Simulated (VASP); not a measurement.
Runs of VASP 6.6.1 on SiC. The structure is that of space group F-43m (No. 216), or close to it. The cells are those of the table. 

```tsv
cell	k mesh	gap on the mesh (eV)	pressure (GPa)
relaxed to 125 GPa from a = 2.783 Å, angles 60.0°, 2 atoms	16 × 16 × 16	1.01	125.0
relaxed to 187.5 GPa from a = 2.783 Å, angles 60.0°, 2 atoms	16 × 16 × 16	0.88	187.5
relaxed to 30 GPa from a = 2.870 Å, angles 60.0°, 2 atoms	16 × 16 × 16	1.26	30.0
relaxed to 125 GPa from a = 2.783 Å, angles 60.0°, 2 atoms	12 × 12 × 12	1.01	125.0
relaxed to 250 GPa from a = 2.703 Å, angles 60.0°, 2 atoms	16 × 16 × 16	(a)	250.0
relaxed to 1e-06 GPa from a = 2.982 Å, angles 60.0°, 2 atoms	16 × 16 × 16	1.37	0.0
```

Alike in all rows: task relaxation of cell and atoms; level PBE; potentials or basis VASP PAW PBE potentials, release 64 (Si, C); no spin polarisation; cutoff (eV) 600; smearing gaussian 0.02 eV.

Problem. Fill in the values left out.

Solution. (a) 0.78.

Caveats: the cell is relaxed towards a set pressure, so the run minimises the enthalpy, not the energy; semilocal functionals underestimate gaps, and a narrow one can read as zero (at least some runs).

A k mesh can miss the band edges.

Time and hardware: 6 timed runs behind this (PBE cell relaxation; inputs of 2 atoms) took 7.6 s to 3 min of wall time each (median 73 s), on one MPI rank of Intel Xeon 8481C. Launch command: `mpirun -np 1 vasp_std > vasp.out`. The hosts were shared, so the times are rough.
